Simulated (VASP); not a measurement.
ReC3: relaxation of cell and atoms with PBE

Crystal: ReC3.

```
Re C
1.0
     3.60429    0.00000    0.00000
     0.00000    3.60429    0.00000
     0.00000    0.00000    3.60429
Re C
1 3
Direct
  0.00000 0.00000 0.00000
  0.50000 0.00000 0.00000
  0.00000 0.50000 0.00000
  0.00000 0.00000 0.50000
```

```
Program                : VASP 6.6.1
Task                   : relaxation of cell and atoms
Functional             : PBE
Potentials or basis    : VASP PAW PBE potentials, release 64 (Re, C)
Cutoff                 : 600 eV
k mesh                 : 6 × 6 × 6
Occupations            : gaussian, width 0.1 eV
Spin                   : no spin polarisation
Dipole correction      : no
Further INCAR settings : ALGO = Normal; EDIFF = 1e-07; IBRION = 2; EDIFFG = -0.04; NSW = 90; ISIF = 3
```

The relaxed volume is 16.23 Å³/atom and the relaxed cell is a = 4.019 Å, b = 4.019 Å, c = 4.019 Å, α = 90.00°, β = 90.00°, γ = 90.00°. The space group after relaxing (to 0.1 Å) is Pm-3m (No. 221). The pressure after relaxing is 0.1 GPa. The band gap on the k mesh is zero (an odd number of electrons rules out a gap without spin polarisation).

Final structure:
```cif
data_structure
_symmetry_space_group_name_H-M 'P 1'
_symmetry_Int_Tables_number 1
_cell_length_a 4.0193
_cell_length_b 4.0193
_cell_length_c 4.0193
_cell_angle_alpha 90.000
_cell_angle_beta 90.000
_cell_angle_gamma 90.000
_cell_volume 64.93
loop_
_atom_site_label
_atom_site_type_symbol
_atom_site_fract_x
_atom_site_fract_y
_atom_site_fract_z
_atom_site_occupancy
Re1 Re 0.00000 0.00000 0.00000 1
C1 C 0.50000 0.00000 0.00000 1
C2 C 0.00000 0.50000 0.00000 1
C3 C 0.00000 0.00000 0.50000 1
```

Levels at points of the mesh, in eV from the Fermi level:
| k point | band 6 | band 7 | band 8 | band 9 | band 10 | band 11 | band 12 | band 13 |
| --- | --- | --- | --- | --- | --- | --- | --- | --- |
| (0.00, 0.00, 0.00) | -2.61 | -1.07 | -1.07 | -1.07 | 0.45 | 0.45 | 0.45 | 1.36 |
| (0.50, 0.00, 0.00) | -3.45 | -1.85 | -1.85 | -1.02 | -0.99 | -0.18 | 1.12 | 1.12 |
| (0.50, 0.50, 0.00) | -5.37 | -3.37 | -3.37 | -0.78 | -0.49 | -0.49 | 2.22 | 3.93 |
| (0.50, 0.50, 0.50) | -5.84 | -5.23 | -5.23 | -5.23 | 2.25 | 2.25 | 2.25 | 4.11 |

Wall time 2.8 min on 1 thread of Intel(R) Xeon(R) Processor (Emerald Rapids), on a shared host, peak memory 0.18 GiB.

Caveat: the volume moved by over 15 % at a fixed basis, so the end points are rough; spin-orbit coupling is left out, which moves the levels of the heavy elements; an odd number of electrons without spin polarisation forces a metal; a magnetic or distorted state may lie lower.
